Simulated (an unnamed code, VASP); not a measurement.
# PtSe2: VASP beside the unnamed code

```
CELL_PARAMETERS angstrom
3.70279 0.00000 0.00000
-1.85139 3.20671 0.00000
0.00000 0.00000 30.06206
ATOMIC_POSITIONS crystal
Pt 0.00000 0.00000 0.29938
Se 0.33333 0.66667 0.34324
Se 0.66667 0.33333 0.25553
```

Alike in both runs: task single point; functional PBE; k mesh 12 × 12 × 1; no spin polarisation.

```csv
,VASP,unnamed code
version,VASP 6.6.1,unnamed code
potentials or method,"VASP PAW PBE potentials, release 64 (Pt, Se)","plane waves, PAW"
plane-wave cutoff (eV),520,420
occupations,"gaussian, width 0.01 eV",fixed
valence electrons in the cell,22,50
```

```tsv
	VASP	unnamed code	unnamed code less VASP
gap on the k mesh at the Fermi level (eV)	1.38	1.39	+0.011
rms of the force components (eV/Å)	0.082	0.083	+0.0005
```

Atom by atom the forces differ by 0.000 eV/Å (rms over components). VASP's potentials hold 22 valence electrons a cell and the unnamed code's 50, so a difference there can come from the potentials and not from the codes.

Spin-orbit coupling is off throughout.

How long it took:

- unnamed code: 7.6 s of wall time on 2 threads of an Arm Neoverse V1, started by `dft run input.yaml --threads 2 --pin off --max-ram 3686MiB --backend cpu --events-out ev --progress --plain --runs-dir out`.

Each time is that of a single run on a host shared with other jobs, which can slow it. A time includes anything else that the run computed. The unnamed code was a development build. These times show the scale of the cost.
